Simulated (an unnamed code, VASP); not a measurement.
Two plane-wave programs on La2O3

The input INCAR:

```
SYSTEM = La2O3
PREC     = Accurate       ! precision mode
ENCUT    = 600            ! plane-wave cutoff, eV
EDIFF    = 1E-7           ! SCF threshold, eV
ISMEAR   = 0              ! smearing method
SIGMA    = 0.01           ! smearing width, eV
LREAL    = .FALSE.        ! projectors in reciprocal space
LASPH    = .TRUE.         ! aspherical terms in the spheres
NELM     = 200            ! most SCF steps
ALGO     = Normal         ! electronic algorithm
ISIF     = 3              ! what is computed and relaxed
LWAVE    = .FALSE.        ! write WAVECAR
LCHARG   = .FALSE.        ! write CHGCAR
GGA      = PE             ! functional
IBRION   = 2              ! ionic algorithm
NSW      = 80             ! ionic steps
EDIFFG   = -0.01          ! ionic threshold
GGA_COMPAT= .FALSE.      
NELMIN   = 4            
LMAXMIX  = 6              ! l up to which the mixer works
```

File KPOINTS:

```
Automatic mesh
0
G
  12 12 4
  0 0 0
```

Contents of POSCAR:

```
La2O3
1.0
    3.9307780000      0.0000000000      0.0000000000
   -1.9653890000      3.4041530000      0.0000000000
    0.0000000000      0.0000000000      6.1119540000
La O
2 3
Direct
    0.6666666667      0.3333333333      0.7537640000
    0.3333333333      0.6666666667      0.2462360000
    0.6666666667      0.3333333333      0.3541090000
    0.3333333333      0.6666666667      0.6458910000
    0.0000000000      0.0000000000      0.0000000000
```

Input for the unnamed code:

```yaml
crystal:
  lattice:
    - [3.930778, 0.0, 0.0]
    - [-1.965389, 3.404153, 0.0]
    - [0.0, 0.0, 6.111954]
  atoms:
    - { symbol: La, position: [0.6666666666666666, 0.3333333333333333, 0.753764] }
    - { symbol: La, position: [0.33333333333333326, 0.6666666666666666, 0.24623600000000004] }
    - { symbol: O, position: [0.6666666666666666, 0.3333333333333333, 0.354109] }
    - { symbol: O, position: [0.33333333333333326, 0.6666666666666666, 0.645891] }
    - { symbol: O, position: [0.0, 0.0, 0.0] }
kpoints:
  mp_grid:
    grid: [12, 12, 4]
hamiltonian:
  xc: pbe
  pseudopotentials:
    kind: paw
scf:
  occupations:
    method: fixed
relax:
  cell: {}
```

Alike in both runs: task relaxation of cell and atoms; functional PBE; k mesh 12 × 12 × 4; no spin polarisation.

|  | VASP | unnamed code |
| --- | --- | --- |
| version | VASP 6.6.1 | unnamed code |
| potentials or method | VASP PAW PBE potentials, release 64 (La, O), cutoff 600 eV | plane waves, PAW |
| occupations | gaussian, width 0.01 eV | fixed |
| valence electrons in the cell | 40 | 40 |

|  | VASP | unnamed code | unnamed code less VASP |
| --- | --- | --- | --- |
| relaxed volume (Å³/atom) | 16.58 | 16.64 | +0.057 |
| relaxed length of the cell vector where the two differ most in proportion (Å) | 6.179 | 6.188 | +0.0090 |

Neither program's run includes spin-orbit coupling.
